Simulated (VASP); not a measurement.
# SnO (P1) in VASP: notebook

Runs on SnO. Level: PBE. Tasks: single point.

Everything below comes from runs of VASP 6.6.1. Logs are shortened: lines on timing, memory, paths and dates and some standing lists are left out, and cuts for length are marked.

### 1 The cell of the first run

The typed cell holds 16 atoms: a = 7.660 Å, b = 7.660 Å, c = 7.660 Å, α = 60.00°, β = 60.00°, γ = 60.00°.

### 2 Single point, PBE

INCAR

```
SYSTEM = SnO
  ALGO = Normal
  EDIFF = 1E-6
  ENCUT = 520
  GGA = PE
  ISIF = 2
  ISMEAR = -1
  LASPH = .True.
  LCHARG = .False.
  LREAL = Auto
  LWAVE = .False.
  NBANDS = 94
  NELM = 100
  PREC = Accurate
  SIGMA = 0.026
```

KPOINTS

```
k-points
0
Gamma
  2 2 2
  0 0 0
```

POSCAR

```
SnO
1.0
    0.0000000000      5.4164294352      5.4164294352
    5.4164294352      0.0000000000      5.4164294352
    5.4164294352      5.4164294352      0.0000000000
Sn O
8 8
Direct
   -0.0035062766     -0.0050746530      0.0047624547
    0.0068979021     -0.0048131339      0.5000847943
   -0.0013820913      0.4968985625      0.0140579695
    0.0110807315      0.5094108643      0.4862559425
    0.4895545177      0.0030094549     -0.0015060660
    0.4983043779     -0.0021352627      0.4952998155
    0.5087957912      0.4943251882     -0.0068461152
    0.4850781371      0.5113179324      0.5122440038
    0.1149145406      0.1283287281      0.1065208191
    0.1420273280      0.1278992015      0.6145976865
    0.1310150919      0.6452577370      0.1152428934
    0.1118197896      0.6058000089      0.6344460019
    0.6647415134      0.0937976772      0.1750689290
    0.5743893717      0.1315230833      0.6259295982
    0.6217101211      0.6091069845      0.1299394755
    0.6777939312      0.6364796295      0.5659584486
```

Potentials or basis: VASP PAW PBE potentials, release 64 (Sn_d, O).

On the command line:

```sh
$ cat potpaw_PBE.64/Sn_d/POTCAR potpaw_PBE.64/O/POTCAR > POTCAR
$ mpirun -np 1 vasp_std > vasp.out
```

OUTCAR:

```text
SYSTEM = SnO
   EDIFF = 1E-6
   ENCUT = 520
   GGA = PE
   ISIF = 2
   ISMEAR = -1
   LASPH = .True.
   LREAL = Auto
   NELM = 100
   PREC = Accurate

 ion  position               nearest neighbor table
   1  0.996  0.995  0.005-  13 2.12  11 2.19   9 2.21  10 2.44   4 3.70
   2  0.007  0.995  0.500-  10 2.39  12 2.44   9 2.47  14 2.71   8 3.69   6 3.76
   3  0.999  0.497  0.014-   9 2.32  15 2.36  12 2.38  11 2.40   4 3.72
   4  0.011  0.509  0.486-  16 2.09  12 2.17  11 2.32  10 2.39   1 3.70   3 3.72   8 3.74
   5  0.490  0.003  0.998-   9 2.35  14 2.35  15 2.46  13 2.79
   6  0.498  0.998  0.495-  13 2.05  14 2.14  10 2.23  16 2.30   8 3.71   2 3.76
   7  0.509  0.494  0.993-  15 2.28  11 2.37  13 2.55  16 2.68   8 3.71
   8  0.485  0.511  0.512-  12 2.35  16 2.38  15 2.40  14 2.40   2 3.69   7 3.71   6 3.71   4 3.74

   9  0.115  0.128  0.107-   1 2.21   3 2.32   5 2.35   2 2.47
  10  0.142  0.128  0.615-   6 2.23   4 2.39   2 2.39   1 2.44
  11  0.131  0.645  0.115-   1 2.19   4 2.32   7 2.37   3 2.40
  12  0.112  0.606  0.634-   4 2.17   8 2.35   3 2.38   2 2.44
  13  0.665  0.094  0.175-   6 2.05   1 2.12   7 2.55   5 2.79
  14  0.574  0.132  0.626-   6 2.14   5 2.35   8 2.40   2 2.71
  15  0.622  0.609  0.130-   7 2.28   3 2.36   8 2.40   5 2.46
  16  0.678  0.636  0.566-   4 2.09   6 2.30   8 2.38   7 2.68

  LATTYP: Found a face centered cubic cell.
 ALAT       =    10.8328588704

  Lattice vectors:

 A1 = (   0.0000000000,   5.4164294352,   5.4164294352)
 A2 = (   5.4164294352,   0.0000000000,   5.4164294352)
 A3 = (   5.4164294352,   5.4164294352,   0.0000000000)

Analysis of symmetry for initial positions (statically):
=====================================================================
 Subroutine PRICEL returns:
 Original cell was already a primitive cell.

 Routine SETGRP: Setting up the symmetry group for a
 face centered cubic supercell.

 Subroutine GETGRP returns: Found  1 space group operations
 (whereof  1 operations were pure point group operations)
 out of a pool of 48 trial point group operations.

The static configuration has the point symmetry C_1 .

Analysis of symmetry for dynamics (positions and initial velocities):
=====================================================================
 Subroutine PRICEL returns:
 Original cell was already a primitive cell.

 Routine SETGRP: Setting up the symmetry group for a
 face centered cubic supercell.

 Subroutine GETGRP returns: Found  1 space group operations
 (whereof  1 operations were pure point group operations)
 out of a pool of 48 trial point group operations.

The dynamic configuration has the point symmetry C_1 .

 Subroutine INISYM returns: Found  1 space group operations
 (whereof  1 operations are pure point group operations),
 and found     1 'primitive' translations

----------------------------------------------------------------------------------------

                                     Primitive cell

  volume of cell :     317.8112

  direct lattice vectors                    reciprocal lattice vectors
     0.000000000  5.416429435  5.416429435    -0.092311735  0.092311735  0.092311735
     5.416429435  0.000000000  5.416429435     0.092311735 -0.092311735  0.092311735
     5.416429435  5.416429435  0.000000000     0.092311735  0.092311735 -0.092311735

  length of vectors
     7.659987967  7.659987967  7.659987967     0.159888616  0.159888616  0.159888616

  position of ions in fractional coordinates (direct lattice)
     0.996493723  0.994925347  0.004762455
     0.006897902  0.995186866  0.500084794
     0.998617909  0.496898563  0.014057970
     0.011080732  0.509410864  0.486255943
     0.489554518  0.003009455  0.998493934
     0.498304378  0.997864737  0.495299815
[... 8 lines left out ...]
     0.621710121  0.609106985  0.129939476
     0.677793931  0.636479630  0.565958449

  ion indices of the primitive-cell ions
   primitive index   ion index
                 1           1
                 2           2
                 3           3
                 4           4
                 5           5
                 6           6
[... 8 lines left out ...]
                15          15
                16          16

----------------------------------------------------------------------------------------

 KPOINTS: k-points

Automatic generation of k-mesh.
 Grid dimensions read from file:
 generate k-points for:    2    2    2

 Generating k-lattice:

  Cartesian coordinates                     Fractional coordinates (reciprocal lattice)
    -0.046155868  0.046155868  0.046155868     0.500000000  0.000000000  0.000000000
     0.046155868 -0.046155868  0.046155868     0.000000000  0.500000000  0.000000000
     0.046155868  0.046155868 -0.046155868     0.000000000  0.000000000  0.500000000

  Length of vectors
     0.079944308  0.079944308  0.079944308

  Shift w.r.t. Gamma in fractional coordinates (k-lattice)
     0.000000000  0.000000000  0.000000000

 Subroutine IBZKPT returns following result:
 ===========================================

 Found      8 irreducible k-points:

 Following reciprocal coordinates:
            Coordinates               Weight
  0.000000  0.000000  0.000000      1.000000
  0.500000  0.000000  0.000000      1.000000
  0.000000  0.500000  0.000000      1.000000
  0.000000  0.000000  0.500000      1.000000
  0.500000  0.500000  0.500000      1.000000
  0.500000  0.500000  0.000000      1.000000
  0.000000  0.500000  0.500000      1.000000
  0.500000  0.000000  0.500000      1.000000
   k-points           NKPTS =      8   k-points in BZ     NKDIM =      8   number of bands    NBANDS=     94
   number of dos      NEDOS =    301   number of ions     NIONS =     16
   total plane-waves  NPLWV = 216000
   dimension x,y,z NGX =    60 NGY =   60 NGZ =   60
   dimension x,y,z NGXF=   120 NGYF=  120 NGZF=  120
   ions per type =               8   8
   NGX,Y,Z   is equivalent  to a cutoff of  13.02, 13.02, 13.02 a.u.
   NGXF,Y,Z  is equivalent  to a cutoff of  26.04, 26.04, 26.04 a.u.
 SYSTEM =  SnO
   PREC   = accura    normal or accurate (medium, high low for compatibility)
   ISTART =      0    job   : 0-new  1-cont  2-samecut
   ICHARG =      2    charge: 1-file 2-atom 10-const
   ISPIN  =      1    spin polarized calculation?
   LNONCOLLINEAR =      F non collinear calculations
   LSORBIT =      F    spin-orbit coupling
   LASPH  =      T    aspherical Exc in radial PAW
   ENCUT  =  520.0 eV  38.22 Ry    6.18 a.u.  14.24 14.24 14.24*2*pi/ulx,y,z
   NELM   =    100;   NELMIN=  2; NELMDL= -5     # of ELM steps
   EDIFF  = 0.1E-05   stopping-criterion for ELM
   LREAL  =      T    real-space projection
   EDIFFG = 0.1E-04   stopping-criterion for IOM
   NSW    =      0    number of steps for IOM
   IBRION =     -1    ionic relax: 0-MD 1-quasi-New 2-CG
   NFREE  =      0    steps in history (QN), initial steepest desc. (CG)
   ISIF   =      2    stress and relaxation
   ISYM   =      2    0-nonsym 1-usesym 2-fastsym
   POTIM  = 0.5000    time-step for ionic-motion
   TEBEG  =    0.0;   TEEND  =   0.0 temperature during run
   PSTRESS=    0.0 pullay stress
   NELECT =     160.0000    total number of electrons
   NUPDOWN=      -1.0000    fix difference up-down
   EMIN   =  10.00;   EMAX   =-10.00  energy-range for DOS
   EFERMI =   0.00;   METHOD = LEGACY
   ISMEAR =    -1;   SIGMA  =   0.03  broadening in eV -4-tet -1-fermi 0-gaus
   EFERMI_NEDOS =   21; number of points for ismear=-14 and -15
   IALGO  =     38    algorithm
   IMIX   =      4    mixing-type and parameters
     AMIX     =   0.40;   BMIX     =  1.00
     AMIX_MAG =   1.60;   BMIX_MAG =  1.00
  volume/ion in A,a.u.               =      19.86       134.04
  Fermi-wavevector in a.u.,A,eV,Ry     =   1.302342  2.461070 23.076772  1.696095
  Thomas-Fermi vector in A             =   2.433416
   LORBIT       =      0    0 simple, 1 ext, 2 COOP (PROOUT), +10 PAW based schemes
   GGA     = PE    functional components
   LHFCALC =     F    Hartree Fock is set to
   AEXX    =    0.0000 exact exchange contribution
   IVDW    =     0    specifies the selected vdW correction
   LEPSILON=     F    determine dielectric tensor
   LRPA    =     F    only Hartree local field effects (RPA)
 non-spin polarized calculation
  energy-cutoff  :      520.00
  volume of cell :      317.81
 maximum number of plane-waves:      8609
 NGX is ok and might be reduce to    60

 number of electron     160.0000001 magnetization

 Free energy of the ion-electron system (eV)
  ---------------------------------------------------
  ext. energy  EPLUGINS =         0.00000000
  ---------------------------------------------------
  free energy    TOTEN  =       -83.77496432 eV

  energy without entropy =      -83.76868115  energy(sigma->0) =      -83.77182273

 E-fermi :   6.3479     XC(G=0):  -9.6703

 val. band max:        6.3004813879   @ k =   0.0000   0.5000   0.5000
 cond. band min:       6.4114646641   @ k =   0.5000   0.5000   0.0000
 fundamental gap:      0.1109832762
 Fermi energy:         6.3479016159

 k-point     1 :       0.0000    0.0000    0.0000
  band No.  band energies     occupation
      1     -16.0062      2.00000
      2     -15.9794      2.00000
      3     -15.9591      2.00000
      4     -15.9123      2.00000
      5     -15.9048      2.00000
      6     -15.8741      2.00000
[... 84 lines left out ...]
     91      10.3283      0.00000
     92      10.3989      0.00000

 k-point     2 :       0.5000    0.0000    0.0000
  band No.  band energies     occupation
      1     -15.9912      2.00000
      2     -15.9545      2.00000
      3     -15.9440      2.00000
      4     -15.9084      2.00000
      5     -15.8977      2.00000
      6     -15.8801      2.00000
[... 559 lines left out ...]
     91       8.8226      0.00000
     92       9.2231      0.00000

 k-point     8 :       0.5000    0.0000    0.5000
  band No.  band energies     occupation
      1     -15.9851      2.00000
      2     -15.9581      2.00000
      3     -15.9271      2.00000
      4     -15.9046      2.00000
      5     -15.8998      2.00000
      6     -15.8820      2.00000
[... 84 lines left out ...]
     91       9.0159      0.00000
     92       9.1640      0.00000
 [bands above 92 left out]

------------------------ aborting loop because EDIFF is reached ----------------------------------------

  FORCE on cell =-STRESS in cart. coord.  units (eV):
  Direction    XX          YY          ZZ          XY          YZ          ZX
  --------------------------------------------------------------------------------------
  -------------------------------------------------------------------------------------
  Total        3.0492881      3.1592387      3.9041076      0.1591179      1.3075195     -1.2665703
  in kB       15.3723329     15.9266253     19.6817220      0.8021586      6.5915794     -6.3851428
  external PRESSURE =      16.9935601 kB  Pullay stress =       0.0000000 kB

 VOLUME and BASIS-vectors are now :
 -----------------------------------------------------------------------------
  energy-cutoff  :      520.00
  volume of cell :      317.81
      direct lattice vectors                 reciprocal lattice vectors
     0.000000000  5.416429435  5.416429435    -0.092311735  0.092311735  0.092311735
     5.416429435  0.000000000  5.416429435     0.092311735 -0.092311735  0.092311735
     5.416429435  5.416429435  0.000000000     0.092311735  0.092311735 -0.092311735

 POSITION                                       TOTAL-FORCE (eV/Angst)
 -----------------------------------------------------------------------------------
      5.41474      5.42323     10.78638        -0.438581     -0.324096      0.672021
      8.09903      2.74604      5.42772         0.351171     -0.032737      0.007127
      2.76756      5.48509      8.10036        -0.164298     -0.362308     -0.098832
      5.39296      2.69379      2.81921        -0.823770      0.382977     -0.158138
      5.42457      8.05991      2.66794        -0.119172     -0.085957      0.055160
      8.08762      5.38179      8.10389         0.376073      0.536942     -0.842266
[... 8 lines left out ...]
      4.00299      4.07126      6.66663        -0.061316     -0.308624     -0.139950
      6.51292      6.73670      7.11867         0.665679     -0.154000      0.040139
 -----------------------------------------------------------------------------------
    total drift:                               -0.019643      0.004497     -0.003368

  FREE ENERGIE OF THE ION-ELECTRON SYSTEM (eV)
  ---------------------------------------------------
  free  energy   TOTEN  =       -83.7749643153 eV

  energy  without entropy=      -83.7686811509  energy(sigma->0) =      -83.77182273
```

Run time: 5.5 min. Hardware: 1 thread of Intel Xeon 6975P-C (Granite Rapids), shared host; peak memory 0.55 GiB.

Results:

```
Free energy            : -83.7750 eV
Pressure               : 1.7 GPa
Largest force          : 1.067 eV/Å
Band gap on the k mesh : zero (bands 80 and 81 overlap by 0.92 eV)
```

Forces in eV/Å, atoms in the order of the input:
```
Sn  -0.439 -0.324  0.672
Sn   0.351 -0.033  0.007
Sn  -0.164 -0.362 -0.099
Sn  -0.824  0.383 -0.158
Sn  -0.119 -0.086  0.055
Sn   0.376  0.537 -0.842
Sn   0.006  0.052  0.020
Sn  -0.451  0.053 -0.002
O   -0.157  0.312  0.121
O   -0.353 -0.342 -0.112
O   -0.059  0.324  0.221
O    0.694  0.313  0.090
O    0.398 -0.540  0.131
O    0.135  0.176 -0.004
O   -0.061 -0.309 -0.140
O    0.666 -0.154  0.040
```

Stress tensor (GPa, compression positive):
```
 1.54  0.08 -0.64
 0.08  1.59  0.66
-0.64  0.66  1.97
```

Caveat: the k points lie up to 0.50 Å⁻¹ apart, too coarse for converged energies and pressures of a metal; the atoms stand as in a frame of molecular dynamics; the structure was generated, so it needn't be the stable form of SnO; spin-orbit coupling is left out, which moves the levels of the heavy elements; forces of over 1 eV/Å act on the atoms, so gaps and moduli don't describe the material at rest.

### 3 Single point, PBE

INCAR

```
  PREC = Accurate
  ENCUT = 520
  EDIFF = 1E-6
  ISMEAR = -1
  SIGMA = 0.026
  LREAL = Auto
  LASPH = T
  NELM = 60
  ALGO = Normal
  ISIF = 2
  LWAVE = F
  LCHARG = F
  GGA = PE
  NBANDS = 94
```

KPOINTS

```
regular mesh
0
Gamma
  2 2 2
```

POSCAR

```
SnO
1.0
    0.0000000000      5.4164294352      5.4164294352
    5.4164294352      0.0000000000      5.4164294352
    5.4164294352      5.4164294352      0.0000000000
Sn O
8 8
Direct
   -0.0023132398     -0.0056693252      0.0023970588
    0.0084463392     -0.0055483045      0.5012237365
   -0.0029760380      0.4959915997      0.0186199232
    0.0186706946      0.5090817730      0.4795822656
    0.4854436915      0.0042972036     -0.0029590527
    0.4957999605     -0.0058748111      0.4983457335
    0.5129935751      0.4917090736     -0.0097463653
    0.4803941473      0.5143696661      0.5161064191
    0.1233829422      0.1225462286      0.0973310935
    0.1477891496      0.1265022481      0.5977996277
    0.1435901657      0.6532796268      0.1128841439
    0.1000420123      0.6073001669      0.6615838982
    0.6638162729      0.1018150438      0.1947269899
    0.5506588862      0.1341664299      0.6325246255
    0.6115035818      0.6045886943      0.1276056502
    0.6854888528      0.6619942239      0.5490558006
```

Potentials or basis: VASP PAW PBE potentials, release 64 (Sn_d, O).

On the command line:

```sh
$ cat potpaw_PBE.64/Sn_d/POTCAR potpaw_PBE.64/O/POTCAR > POTCAR
$ mpirun -np 1 vasp_std > vasp.out
```

Run time: 5.3 min. Hardware: 1 thread of Intel Xeon 6975P-C (Granite Rapids), shared host; peak memory 0.54 GiB.

Results (log left out):

| Property | Result |
| --- | --- |
| Free energy | -84.1338 eV |
| Pressure | 1.4 GPa |
| Largest force | 1.173 eV/Å |
| Band gap on the k mesh | zero (bands 80 and 81 overlap by 0.75 eV) |

Forces on the atoms (eV/Å):
```
Sn  -0.049 -0.756  0.312
Sn   0.254 -0.085  0.042
Sn  -0.020 -0.234 -0.318
Sn  -0.239  0.425  0.058
Sn  -0.116 -0.136  0.140
Sn   0.530  0.511 -0.913
Sn  -0.090  0.096 -0.210
Sn  -0.371  0.017 -0.014
O   -0.288  0.357  0.150
O   -0.714 -0.288 -0.002
O   -0.140  0.580  0.264
O    0.435  0.280  0.059
O    0.238 -0.628  0.639
O    0.219  0.354 -0.187
O   -0.045 -0.468 -0.013
O    0.394 -0.026 -0.006
```

Stress tensor (GPa, compression positive):
```
 1.05  0.44 -0.63
 0.44  1.16  0.20
-0.63  0.20  2.02
```

Levels at points of the mesh, in eV from the Fermi level:
```tsv
k point	band 76	band 77	band 78	band 79	band 80	band 81	band 82	band 83	band 84	band 85
(0.00, 0.00, 0.00)	-2.40	-2.22	-1.37	-0.92	-0.75	-0.63	-0.31	0.59	1.24	1.31
(0.50, 0.00, 0.00)	-1.76	-1.48	-1.24	-0.69	-0.02	0.02	0.41	0.74	0.89	1.50
(0.00, 0.50, 0.00)	-1.72	-1.61	-1.16	-0.73	-0.07	0.12	0.49	0.73	1.15	1.46
(0.00, 0.00, 0.50)	-1.90	-1.65	-1.09	-0.70	-0.24	0.26	0.46	0.75	1.26	1.51
(0.50, 0.50, 0.50)	-1.82	-1.55	-1.34	-1.01	-0.45	0.12	0.54	0.83	1.27	1.49
(0.50, 0.50, 0.00)	-1.95	-1.59	-1.29	-0.71	0.12	0.63	0.95	1.18	1.47	1.52
(0.00, 0.50, 0.50)	-1.88	-1.64	-1.49	-0.33	-0.22	0.86	0.96	1.23	1.51	1.73
(0.50, 0.00, 0.50)	-1.83	-1.76	-1.43	-0.74	0.10	0.66	1.01	1.19	1.45	1.80
```

Caveat: the k points lie up to 0.50 Å⁻¹ apart, too coarse for converged energies and pressures of a metal; the atoms stand as in a frame of molecular dynamics; the structure was generated, so it needn't be the stable form of SnO; semilocal functionals underestimate gaps, and a narrow one can read as zero; spin-orbit coupling is left out, which moves the levels of the heavy elements; forces of over 1 eV/Å act on the atoms, so gaps and moduli don't describe the material at rest.

The gap in the log of VASP goes by the Fermi energy; the results here count the filled bands.